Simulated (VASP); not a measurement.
A run of VASP 6.6.1 is set up as follows.

File POSCAR:

```
Ag
1.0
    0.0000000000      2.0271760675      2.0271760675
    2.0271760675      0.0000000000      2.0271760675
    2.0271760675      2.0271760675      0.0000000000
Ag
1
Direct
    0.0000000000      0.0000000000      0.0000000000
```

File INCAR.step1:

```
SYSTEM = Ag
ALGO     = Normal         ! electronic algorithm
EDIFF    = 1E-5           ! SCF threshold, eV
ENCUT    = 550            ! plane-wave cutoff, eV
GGA      = PE             ! functional
GGA_COMPAT= .False.      
ISMEAR   = 0              ! smearing method
LASPH    = .True.         ! aspherical terms in the spheres
LCHARG   = .False.        ! write CHGCAR
LREAL    = .False.        ! projectors in reciprocal space
LWAVE    = .True.         ! write WAVECAR
NBANDS   = 12             ! bands
NELM     = 120            ! most SCF steps
PREC     = Accurate       ! precision mode
SIGMA    = 0.1            ! smearing width, eV
```

Contents of INCAR.step2:

```
SYSTEM = Ag
ALGO     = Normal         ! electronic algorithm
EDIFF    = 1E-6           ! SCF threshold, eV
ENCUT    = 550            ! plane-wave cutoff, eV
GGA_COMPAT= .False.      
ISIF     = 2              ! what is computed and relaxed
ISMEAR   = 0              ! smearing method
ISTART   = 1            
LASPH    = .True.         ! aspherical terms in the spheres
LCHARG   = .False.        ! write CHGCAR
LMIXTAU  = .True.       
LREAL    = .False.        ! projectors in reciprocal space
LWAVE    = .False.        ! write WAVECAR
METAGGA  = R2SCAN         ! meta-GGA
NBANDS   = 12             ! bands
NELM     = 120            ! most SCF steps
PREC     = Accurate       ! precision mode
SIGMA    = 0.1            ! smearing width, eV
```

The input KPOINTS:

```
k-points
0
Gamma
  18 18 18
  0 0 0
```

Potentials or basis: VASP PAW PBE potentials, release 64 (Ag).

Run with:

```console
$ cat potpaw_PBE.64/Ag/POTCAR > POTCAR
$ cp INCAR.step1 INCAR
$ mpirun -np 1 vasp_std > vasp.out
$ cp INCAR.step2 INCAR
$ mpirun -np 1 vasp_std > vasp.out
```

Q: Predict the pressure.

A: 4.4 GPa.

Q: Predict the band gap on the k mesh.

A: Zero (an odd number of electrons rules out a gap without spin polarisation).

Caveat: the cell stands under pressure; the PAW data sets were made with another functional, which shifts forces and pressure a little.

Timing: the r2SCAN single point behind this took 3.5 min of wall time on one MPI rank of Intel Xeon 8481C. The host was shared with other jobs.
